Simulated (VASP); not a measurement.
A run of VASP 6.6.1 is set up as follows.

The input INCAR:

```
SYSTEM = V
ALGO = Normal
EDIFF = 1E-6
ENCUT = 500
GGA = PS
GGA_COMPAT = .FALSE.
ISIF = 2
ISMEAR = -1
ISPIN = 2
IVDW = 12
LASPH = .TRUE.
LCHARG = .FALSE.
LMAXMIX = 4
LORBIT = 11
LREAL = .FALSE.
LWAVE = .FALSE.
MAGMOM = 1 -1
NBANDS = 24
NELM = 200
PREC = Accurate
SIGMA = 0.1
```

The input KPOINTS:

```
k-points
0
G
  9 9 4
  0 0 0
```

File POSCAR:

```
V
1.0
    2.6086232692      0.0000000000      0.0000000000
   -1.3043166429      2.2591327191      0.0000000000
    0.0000000000      0.0000000000      4.7311991493
V
2
Direct
    0.6511700000      0.3165400000      0.7467800000
    0.3117500000      0.6700000000      0.2542700000
```

Potentials or basis: VASP PAW PBE potentials, release 64 (V_sv).

Command:

```sh
$ cat potpaw_PBE.64/V_sv/POTCAR > POTCAR
$ mpirun -np 1 vasp_std > vasp.out
```

Problem. Predict the dispersion energy per atom.

Solution. -0.638 eV.

Problem. What does it give for the largest force?

Solution. 0.330 eV/Å.

Problem. Predict the pressure.

Solution. -14.8 GPa.

Forces in eV/Å, atoms in the order of the input:
```
V    0.063 -0.045  0.320
V   -0.063  0.045 -0.320
```

Caveat: the cell stands under tension; the moments typed at the start vanished in this run; the PAW data sets were made with another functional, which shifts forces and pressure a little.

Time and hardware: the PBEsol+D3(BJ) single point behind this (2 atoms in its input) took 3.3 min on one MPI rank of virtual AMD Turin. The host was shared, so the time is rough.
